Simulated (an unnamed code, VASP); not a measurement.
# Pb in VASP and in the unnamed code

```xyz
2
Lattice="3.4368 0.0000 0.0000 -1.7184 2.9764 0.0000 0.0000 0.0000 5.6434" Properties=species:S:1:pos:R:3 pbc="T T T"
Pb    0.0000    1.9843    1.4108
Pb    1.7184    0.9921    4.2325
```

Alike in both runs: task single point; functional LDA; k mesh 12 × 12 × 7; occupations fermi-dirac, width 0.1 eV; no spin polarisation.

|  | VASP | unnamed code |
| --- | --- | --- |
| version | VASP 6.6.1 | unnamed code |
| potentials or method | VASP PAW LDA potentials, release 64 (Pb_d), cutoff 520 eV | plane waves (420 eV) with PAW, scalar-relativistic |
| valence electrons in the cell | 28 | 28 |

```csv
,VASP,unnamed code,unnamed code less VASP
pressure (GPa),0.3,0.3,-0.06
"traceless stress, the component that is largest in VASP (GPa)",0.23,0.29,+0.063
```

LDA's correlation is that of Perdew and Zunger in VASP and of Perdew and Wang (1992) in the unnamed code.

Neither program's run includes spin-orbit coupling.
